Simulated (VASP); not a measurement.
Ni, 3 atoms in the cell. It takes space group P6/mmm (No. 191, hexagonal). Conventional cell: a = 3.954 Å, b = 3.954 Å, c = 2.424 Å, α = 90.00°, β = 90.00°, γ = 120.00°. Ni (site symmetry 6/mmm) has 14 Ni at 2.42 to 2.58 Å within 3.2 Å. Ni (site symmetry -6m2) has 11 Ni at 2.28 to 2.58 Å within 3.0 Å. This isn't the form of Ni at room conditions, which is fcc.

| Quantity | Value |
| --- | --- |
| Program | VASP 6.6.1 |
| Task | relaxation of cell and atoms |
| Functional | r2SCAN |
| Potentials or basis | VASP PAW PBE potentials, release 64 (Ni) |
| Cutoff | 600 eV |
| k mesh | 9 × 9 × 13 |
| Occupations | fermi-dirac, width 0.05 eV |
| Spin | collinear spin, ferromagnetic start |
| Starting moments | [0.8, 0.8, 0.8] μB |
| Dipole correction | no |
| Further INCAR settings | ALGO = Normal; EDIFF = 1e-06; IBRION = 2; EDIFFG = -0.01; NSW = 80; ISIF = 3 |

Potentials or basis: VASP PAW PBE potentials, release 64 (Ni).

Run with:

```bash
$ cat potpaw_PBE.64/Ni/POTCAR > POTCAR
$ cp INCAR.step1 INCAR
$ mpirun -np 4 vasp_std > vasp.out
$ cp INCAR.step2 INCAR
$ mpirun -np 4 vasp_std > vasp.out
```

Hardware: 4 MPI ranks on Oxide Virtual Turin-like Processor, with other jobs on the host.

Problem. How long does it take, and how much memory?

Solution. Run time: 13 min on 4 MPI ranks on Oxide Virtual Turin-like Processor (shared host), peak memory 0.22 GiB a rank. Counts: k points 84, ion steps 4.
